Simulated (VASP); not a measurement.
Al2O3: single point with LDA

The system is Al2O3.

```xyz
5
Lattice="1.5008 0.8665 5.7667 -1.5008 0.8665 5.7667 0.0000 -1.7330 5.7667" Properties=species:S:1:pos:R:3 pbc="T T T"
Al    0.0000    0.0000   13.9623
Al    0.0000    0.0000    5.3066
O     0.0000    0.0000   16.8127
O     0.0000    0.0000    7.2293
O     0.0000    0.0000    3.3475
```

```yaml
Program: VASP 6.6.1
Task: single point
Functional: LDA
Potentials_or_basis: VASP PAW LDA potentials, release 64 (Al, O)
Cutoff: 600 eV
k_mesh: 7 × 7 × 7
Occupations: gaussian, width 0.01 eV
Spin: no spin polarisation
```

```yaml
Pressure: -3.4 GPa
Largest_force: 0.020 eV/Å
Band_gap_on_the_k_mesh: 4.22 eV
```

Forces on the atoms (eV/Å):
```
Al   0.000  0.000 -0.020
Al   0.000  0.000  0.002
O    0.000  0.000 -0.002
O    0.000  0.000  0.015
O    0.000  0.000  0.005
```

Stress tensor (GPa, compression positive):
```
-2.93  0.00  0.00
 0.00 -2.93  0.00
 0.00  0.00 -4.30
```

Levels at points of the mesh, in eV from the valence-band top:
| k point | band 9 | band 10 | band 11 | band 12 | band 13 | band 14 | band 15 | band 16 |
| --- | --- | --- | --- | --- | --- | --- | --- | --- |
| (0.00, 0.00, 0.00) | -1.93 | -1.04 | -1.04 | 0.00 | 4.22 | 7.51 | 7.68 | 12.22 |

Wall time 92 s on 1 thread of Intel(R) Xeon(R) Processor (Emerald Rapids) (shared host), peak memory 0.25 GiB.

Caveat: the cell stands under tension. A k mesh can miss the band edges.
